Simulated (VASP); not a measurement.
A run of VASP 6.6.1 is set up as follows.

File INCAR:

```
PREC = Accurate
ENCUT = 600
EDIFF = 1E-6
ISMEAR = -1
SIGMA = 0.01
LREAL = Auto
LASPH = True
NELM = 120
ALGO = Normal
ISIF = 2
LWAVE = False
LCHARG = True
GGA = PE
LELF = True
LVHAR = True
NBANDS = 86
GGA_COMPAT = False
```

The input KPOINTS:

```
Automatic mesh
0
Gamma
  1 1 1
  0.25 0.25 0.25
```

File POSCAR:

```
MgO
1.0
   -4.2543812300      4.2543812300      4.2543812300
    4.2543812300     -4.2543812300      4.2543812300
    4.2543812300      4.2543812300     -4.2543812300
Mg O
16 16
Direct
    0.0000000000      0.0000000000      0.0000000000
    0.0000000000      0.2500000000      0.7500000000
    0.0000000000      0.5000000000      0.5000000000
    0.0000000000      0.7500000000      0.2500000000
    0.2500000000      0.0000000000      0.7500000000
    0.2500000000      0.2500000000      0.5000000000
    0.2500000000      0.5000000000      0.2500000000
    0.2500000000      0.7500000000      0.0000000000
    0.5000000000      0.0000000000      0.5000000000
    0.5000000000      0.2500000000      0.2500000000
    0.5000000000      0.5000000000      0.0000000000
    0.5000000000      0.7500000000      0.7500000000
    0.7500000000      0.0000000000      0.2500000000
    0.7500000000      0.2500000000      0.0000000000
    0.7500000000      0.5000000000      0.7500000000
    0.7500000000      0.7500000000      0.5000000000
    0.0000000000      0.0000000000      0.5000000000
    0.0000000000      0.2500000000      0.2500000000
    0.0000000000      0.5000000000      0.0000000000
    0.0000000000      0.7500000000      0.7500000000
    0.2500000000      0.0000000000      0.2500000000
    0.2500000000      0.2500000000      0.0000000000
    0.2500000000      0.5000000000      0.7500000000
    0.2500000000      0.7500000000      0.5000000000
    0.5000000000      0.0000000000      0.0000000000
    0.5000000000      0.2500000000      0.7500000000
    0.5000000000      0.5000000000      0.5000000000
    0.5000000000      0.7500000000      0.2500000000
    0.7500000000      0.0000000000      0.7500000000
    0.7500000000      0.2500000000      0.5000000000
    0.7500000000      0.5000000000      0.2500000000
    0.7500000000      0.7500000000      0.0000000000
```

Potentials or basis: VASP PAW PBE potentials, release 64 (Mg, O).

The run is started by

```bash
$ cat potpaw_PBE.64/Mg/POTCAR potpaw_PBE.64/O/POTCAR > POTCAR
$ mpirun -np 1 vasp_std > vasp.out
```

(1) Predict the pressure.

(2) What does it give for the band gap on the k mesh?

## Answers

(1) -0.9 GPa.

(2) 7.14 eV.

Caveat: the k points lie up to 1.04 Å⁻¹ apart; a shifted mesh leaves out Γ, where band edges can lie.

Timing: the PBE single point behind this (32 atoms in its input) took 1.7 min (wall time) on one MPI rank of Intel Xeon 8481C. The host was shared with other jobs.
